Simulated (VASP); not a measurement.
# LaPb2 (I4/mmm) in VASP: notebook

LaPb2 is run at these levels: PBEsol+D3(BJ); tasks: single point.

Program: VASP 6.6.1. These are calculated values, not measurements. Logs are shortened: lines on timing, memory, paths and dates and some standing lists are left out, and cuts for length are marked.

### Step 1. The cell of the first run

Symmetry: I4/mmm, No. 139, tetragonal system. The conventional cell has a = 3.923 Å, b = 3.923 Å, c = 11.146 Å, α = 90.00°, β = 90.00°, γ = 90.00°. Within 4.1 Å of Pb (site symmetry 4mm) lie 9 Pb at 3.15 to 4.08 Å and 5 La at 3.44 to 3.53 Å. La (site symmetry 4/mmm) has 10 Pb at 3.44 to 3.53 Å and 4 La at 3.92 Å within 4.5 Å.

### Step 2. Single point, PBEsol+D3(BJ)

File INCAR:

```
PREC = Accurate
ENCUT = 520
EDIFF = 1E-6
ISMEAR = -1
SIGMA = 0.05
LREAL = F
LASPH = T
NELM = 100
ALGO = Fast
ISIF = 2
LWAVE = F
LCHARG = F
GGA = PS
IVDW = 12
NBANDS = 26
```

File KPOINTS:

```
regular mesh
0
Gamma
  9 9 9
```

File POSCAR:

```
LaPb2
1.0
   -1.9613589127      1.9613589127      5.5729060013
    1.9613589127     -1.9613589127      5.5729060013
    1.9613589127      1.9613589127     -5.5729060013
Pb La
2 1
Direct
    0.6830088728      0.6830088728      0.0000000000
    0.3169911272      0.3169911272      0.0000000000
    0.0000000000      0.0000000000      0.0000000000
```

Potentials or basis: VASP PAW PBE potentials, release 64 (Pb_d, La).

Launch:

```sh
$ cat potpaw_PBE.64/Pb_d/POTCAR potpaw_PBE.64/La/POTCAR > POTCAR
$ mpirun -np 1 vasp_std > vasp.out
```

OUTCAR:

```text
PREC = Accurate
   ENCUT = 520
   EDIFF = 1E-6
   ISMEAR = -1
   LREAL = F
   LASPH = T
   NELM = 100
   ISIF = 2
   GGA = PS
   IVDW = 12
 IVDW          = 12

 ion  position               nearest neighbor table
   1  0.683  0.683  0.000-   2 3.15   2 3.15   2 3.15   2 3.15   3 3.44   3 3.44   3 3.44   3 3.44
                             3 3.53   2 4.08
   2  0.317  0.317  0.000-   1 3.15   1 3.15   1 3.15   1 3.15   3 3.44   3 3.44   3 3.44   3 3.44
                             3 3.53   1 4.08
   3  0.000  0.000  0.000-   1 3.44   2 3.44   1 3.44   2 3.44   1 3.44   2 3.44   2 3.44   1 3.44
                             1 3.53   2 3.53

  LATTYP: Found a body centered tetragonal cell.
 ALAT       =     3.9227178254
 C/A-ratio  =     2.8413494161

  Lattice vectors:

 A1 = (  -1.9613589127,   1.9613589127,   5.5729060013)
 A2 = (   1.9613589127,  -1.9613589127,   5.5729060013)
 A3 = (   1.9613589127,   1.9613589127,  -5.5729060013)

Analysis of symmetry for initial positions (statically):
=====================================================================
 Subroutine PRICEL returns:
 Original cell was already a primitive cell.

 Routine SETGRP: Setting up the symmetry group for a
 body centered tetragonal supercell.

 Subroutine GETGRP returns: Found 16 space group operations
 (whereof 16 operations were pure point group operations)
 out of a pool of 16 trial point group operations.

The static configuration has the point symmetry D_4h.

Analysis of symmetry for dynamics (positions and initial velocities):
=====================================================================
 Subroutine PRICEL returns:
 Original cell was already a primitive cell.

 Routine SETGRP: Setting up the symmetry group for a
 body centered tetragonal supercell.

 Subroutine GETGRP returns: Found 16 space group operations
 (whereof 16 operations were pure point group operations)
 out of a pool of 16 trial point group operations.

The dynamic configuration has the point symmetry D_4h.

 Subroutine INISYM returns: Found 16 space group operations
 (whereof 16 operations are pure point group operations),
 and found     1 'primitive' translations

----------------------------------------------------------------------------------------

                                     Primitive cell

  volume of cell :      85.7543

  direct lattice vectors                    reciprocal lattice vectors
    -1.961358913  1.961358913  5.572906001     0.000000000  0.254925295  0.089719798
     1.961358913 -1.961358913  5.572906001     0.254925295  0.000000000  0.089719798
     1.961358913  1.961358913 -5.572906001     0.254925295  0.254925295  0.000000000

  length of vectors
     6.225041274  6.225041274  6.225041274     0.270252749  0.270252749  0.360518810

  position of ions in fractional coordinates (direct lattice)
     0.683008873  0.683008873  0.000000000
     0.316991127  0.316991127  0.000000000
     0.000000000  0.000000000  0.000000000

  ion indices of the primitive-cell ions
   primitive index   ion index
                 1           1
                 2           2
                 3           3

----------------------------------------------------------------------------------------

 KPOINTS: regular mesh

Automatic generation of k-mesh.
 Grid dimensions read from file:
 generate k-points for:    9    9    9

 Generating k-lattice:

  Cartesian coordinates                     Fractional coordinates (reciprocal lattice)
     0.000000000  0.028325033  0.009968866     0.111111111 -0.000000000  0.000000000
     0.028325033  0.000000000  0.009968866    -0.000000000  0.111111111  0.000000000
     0.028325033  0.028325033  0.000000000     0.000000000  0.000000000  0.111111111

  Length of vectors
     0.030028083  0.030028083  0.040057646

  Shift w.r.t. Gamma in fractional coordinates (k-lattice)
     0.000000000  0.000000000  0.000000000

 Subroutine IBZKPT returns following result:
 ===========================================

 Found     75 irreducible k-points:

 Following reciprocal coordinates:
            Coordinates               Weight
  0.000000  0.000000  0.000000      1.000000
  0.111111  0.000000  0.000000      8.000000
  0.222222  0.000000 -0.000000      8.000000
  0.333333  0.000000  0.000000      8.000000
  0.444444  0.000000 -0.000000      8.000000
  0.111111  0.111111  0.000000      8.000000
[... 16 lines left out ...]
 -0.333333  0.333333  0.000000      4.000000
  0.444444  0.444444 -0.000000      8.000000
 [... further k-points ...]
   k-points           NKPTS =     75   k-points in BZ     NKDIM =     75   number of bands    NBANDS=     26
   number of dos      NEDOS =    301   number of ions     NIONS =      3
   total plane-waves  NPLWV = 110592
   dimension x,y,z NGX =    48 NGY =   48 NGZ =   48
   dimension x,y,z NGXF=    96 NGYF=   96 NGZF=   96
   ions per type =               2   1
   NGX,Y,Z   is equivalent  to a cutoff of  12.82, 12.82, 12.82 a.u.
   NGXF,Y,Z  is equivalent  to a cutoff of  25.64, 25.64, 25.64 a.u.
 SYSTEM =  unknown system
   PREC   = accura    normal or accurate (medium, high low for compatibility)
   ISTART =      0    job   : 0-new  1-cont  2-samecut
   ICHARG =      2    charge: 1-file 2-atom 10-const
   ISPIN  =      1    spin polarized calculation?
   LNONCOLLINEAR =      F non collinear calculations
   LSORBIT =      F    spin-orbit coupling
   LASPH  =      T    aspherical Exc in radial PAW
   ENCUT  =  520.0 eV  38.22 Ry    6.18 a.u.  11.57 11.57 11.57*2*pi/ulx,y,z
   NELM   =    100;   NELMIN=  2; NELMDL= -5     # of ELM steps
   EDIFF  = 0.1E-05   stopping-criterion for ELM
   LREAL  =      F    real-space projection
   EDIFFG = 0.1E-04   stopping-criterion for IOM
   NSW    =      0    number of steps for IOM
   IBRION =     -1    ionic relax: 0-MD 1-quasi-New 2-CG
   NFREE  =      0    steps in history (QN), initial steepest desc. (CG)
   ISIF   =      2    stress and relaxation
   ISYM   =      2    0-nonsym 1-usesym 2-fastsym
   POTIM  = 0.5000    time-step for ionic-motion
   TEBEG  =    0.0;   TEEND  =   0.0 temperature during run
   PSTRESS=    0.0 pullay stress
   NELECT =      39.0000    total number of electrons
   NUPDOWN=      -1.0000    fix difference up-down
   EMIN   =  10.00;   EMAX   =-10.00  energy-range for DOS
   EFERMI =   0.00;   METHOD = LEGACY
   ISMEAR =    -1;   SIGMA  =   0.05  broadening in eV -4-tet -1-fermi 0-gaus
   EFERMI_NEDOS =   21; number of points for ismear=-14 and -15
   IALGO  =     68    algorithm
   IMIX   =      4    mixing-type and parameters
     AMIX     =   0.40;   BMIX     =  1.00
     AMIX_MAG =   1.60;   BMIX_MAG =  1.00
  volume/ion in A,a.u.               =      28.58       192.90
  Fermi-wavevector in a.u.,A,eV,Ry     =   1.258958  2.379085 21.564881  1.584974
  Thomas-Fermi vector in A             =   2.392541
   LORBIT       =      0    0 simple, 1 ext, 2 COOP (PROOUT), +10 PAW based schemes
   GGA     = PS    functional components
   LHFCALC =     F    Hartree Fock is set to
   AEXX    =    0.0000 exact exchange contribution
   IVDW    =    12    specifies the selected vdW correction
   LEPSILON=     F    determine dielectric tensor
   LRPA    =     F    only Hartree local field effects (RPA)
 non-spin polarized calculation
 RMM-DIIS sequential band-by-band and
  energy-cutoff  :      520.00
  volume of cell :       85.75
 maximum number of plane-waves:      2357
   NGX = 23   NGY = 23   NGZ = 23

 number of electron      39.0000000 magnetization

 Free energy of the ion-electron system (eV)
  ---------------------------------------------------
  ext. energy  EPLUGINS =         0.00000000
  ---------------------------------------------------
  free energy    TOTEN  =       -14.33560219 eV

  energy without entropy =      -14.31530427  energy(sigma->0) =      -14.32545323

 E-fermi :   8.7009     XC(G=0): -10.6933

 val. band max:        8.6964458908   @ k =  -0.3333  -0.4444   0.3333
 cond. band min:       8.7128209721   @ k =  -0.4444  -0.4444   0.4444
 fundamental gap:      0.0163750813
 Fermi energy:         8.7009005713

 k-point     1 :       0.0000    0.0000    0.0000
  band No.  band energies     occupation
      1     -24.1097      2.00000
      2      -8.2998      2.00000
      3      -8.2090      2.00000
      4      -8.2077      2.00000
      5      -8.0427      2.00000
      6      -8.0426      2.00000
[... 18 lines left out ...]
     25      10.7169      0.00000
     26      10.7271      0.00000

 k-point     2 :       0.1111    0.0000    0.0000
  band No.  band energies     occupation
      1     -24.1048      2.00000
      2      -8.3130      2.00000
      3      -8.2525      2.00000
      4      -8.1916      2.00000
      5      -8.0754      2.00000
      6      -8.0612      2.00000
[... 18 lines left out ...]
     25      10.6889      0.00000
     26      10.7371      0.00000

 k-point     3 :       0.2222    0.0000   -0.0000
  band No.  band energies     occupation
      1     -24.0926      2.00000
      2      -8.3331      2.00000
      3      -8.2995      2.00000
      4      -8.1570      2.00000
      5      -8.1317      2.00000
      6      -8.0992      2.00000
[... 18 lines left out ...]
     25      10.7163      0.00000
     26      10.7578      0.00000

 k-point     4 :       0.3333    0.0000    0.0000
  band No.  band energies     occupation
      1     -24.0786      2.00000
      2      -8.3322      2.00000
      3      -8.3077      2.00000
      4      -8.2330      2.00000
      5      -8.1508      2.00000
      6      -8.0830      2.00000
[... 18 lines left out ...]
     25      10.7853      0.00000
     26      10.8627      0.00000
[... 496 lines left out ...]
      1     -24.0400      2.00000
      2      -8.3803      2.00000
      3      -8.3286      2.00000
      4      -8.2850      2.00000
      5      -8.1345      2.00000
      6      -8.0726      2.00000
[... 18 lines left out ...]
     25      10.8099      0.00000
     26      10.8299      0.00000

 k-point    23 :      -0.3333    0.3333    0.0000
  band No.  band energies     occupation
      1     -24.0488      2.00000
      2      -8.3055      2.00000
      3      -8.2675      2.00000
      4      -8.2249      2.00000
      5      -8.1856      2.00000
      6      -8.1104      2.00000
[... 18 lines left out ...]
     25      10.7903      0.00000
     26      10.8131      0.00000

 k-point    24 :       0.4444    0.4444   -0.0000
  band No.  band energies     occupation
      1     -24.0312      2.00000
      2      -8.3967      2.00000
      3      -8.3917      2.00000
      4      -8.3722      2.00000
      5      -8.0846      2.00000
      6      -8.0289      2.00000
[... 18 lines left out ...]
     25      10.8314      0.00000
     26      10.8508      0.00000

 [... further k-points ...]

------------------------ aborting loop because EDIFF is reached ----------------------------------------

 Edisp (eV)   -1.58277

 E8    (eV) :    -1.1856

  FORCE on cell =-STRESS in cart. coord.  units (eV):
  Direction    XX          YY          ZZ          XY          YZ          ZX
  --------------------------------------------------------------------------------------
  -------------------------------------------------------------------------------------
  Total       0.00286     0.00286     0.01871     0.00000    -0.00000     0.00000
  in kB       0.05338     0.05338     0.34958     0.00000    -0.00000     0.00000
  external pressure =        0.15 kB  Pullay stress =        0.00 kB

 VOLUME and BASIS-vectors are now :
 -----------------------------------------------------------------------------
  energy-cutoff  :      520.00
  volume of cell :       85.75
      direct lattice vectors                 reciprocal lattice vectors
    -1.961358913  1.961358913  5.572906001     0.000000000  0.254925295  0.089719798
     1.961358913 -1.961358913  5.572906001     0.254925295  0.000000000  0.089719798
     1.961358913  1.961358913 -5.572906001     0.254925295  0.254925295  0.000000000

 POSITION                                       TOTAL-FORCE (eV/Angst)
 -----------------------------------------------------------------------------------
      0.00000      0.00000      7.61269         0.000000      0.000000      0.005427
      0.00000      0.00000      3.53312         0.000000      0.000000     -0.005427
      0.00000      0.00000      0.00000        -0.000000     -0.000000      0.000000
 -----------------------------------------------------------------------------------
    total drift:                               -0.000000     -0.000000      0.000000

  FREE ENERGIE OF THE ION-ELECTRON SYSTEM (eV)
  ---------------------------------------------------
  free  energy   TOTEN  =       -15.9183676199 eV

  energy  without entropy=      -15.8980697052  energy(sigma->0) =      -15.90821866
```

Wall time 25 min (1 thread of AMD EPYC 9755, shared host); peak memory 0.45 GiB.

Results:

- Free energy: -15.9184 eV
- Pressure: 0.0 GPa
- Largest force: 0.005 eV/Å
- Band gap on the k mesh: zero (an odd number of electrons rules out a gap without spin polarisation)
- Dispersion energy per atom: -0.528 eV

Forces in eV/Å, atoms in the order of the input:
```
Pb   0.000  0.000  0.005
Pb   0.000  0.000 -0.005
La   0.000  0.000  0.000
```

Caveat: the PAW data sets were made with another functional, which shifts forces and pressure a little; spin-orbit coupling is left out, which moves the levels of the heavy elements.

### Step 3. Single point, PBEsol+D3(BJ)

This run uses another cell than the first one, of 32.10 Å³/atom.

File INCAR:

```
PREC = Accurate
ENCUT = 520
EDIFF = 1E-6
ISMEAR = -1
SIGMA = 0.05
LREAL = F
LASPH = T
NELM = 80
ALGO = Fast
ISIF = 2
LWAVE = F
LCHARG = T
GGA = PS
IVDW = 12
LELF = T
LVHAR = T
NBANDS = 26
```

KPOINTS is that of step 2.

File POSCAR:

```
LaPb2
1.0
   -2.0663430000      2.0663430000      5.6384500000
    2.0663430000     -2.0663430000      5.6384500000
    2.0663430000      2.0663430000     -5.6384500000
Pb La
2 1
Direct
    0.6863945000      0.6863945000      0.0000000000
    0.3136055000      0.3136055000      0.0000000000
    0.0000000000      0.0000000000      0.0000000000
```

Potentials or basis: VASP PAW PBE potentials, release 64 (Pb_d, La).

Launch:

```sh
$ cat potpaw_PBE.64/Pb_d/POTCAR potpaw_PBE.64/La/POTCAR > POTCAR
$ mpirun -np 1 vasp_std > vasp.out
```

It took 29 min on 1 thread of AMD EPYC 9755, shared host; peak memory 0.45 GiB.

The run converged. Its results:

| Quantity | Value |
| --- | --- |
| Free energy | -15.7217 eV |
| Pressure | -5.1 GPa |
| Band gap on the k mesh | zero (an odd number of electrons rules out a gap without spin polarisation) |
| Dispersion energy per atom | -0.467 eV |

Forces on the atoms (eV/Å):
```
Pb   0.000  0.000 -0.002
Pb   0.000  0.000  0.002
La   0.000  0.000  0.000
```

Stress tensor (GPa, compression positive):
```
-5.52  0.00  0.00
 0.00 -5.52  0.00
 0.00  0.00 -4.23
```

Levels at points of the mesh, in eV from the Fermi level:
| k point | band 18 | band 19 | band 20 | band 21 | band 22 | band 23 |
| --- | --- | --- | --- | --- | --- | --- |
| (0.00, 0.00, 0.00) | -0.72 | -0.72 | -0.18 | 1.06 | 1.42 | 1.49 |

Caveat: three body term missing; the cell stands under tension; the PAW data sets were made with another functional, which shifts forces and pressure a little; spin-orbit coupling is left out, which moves the levels of the heavy elements.
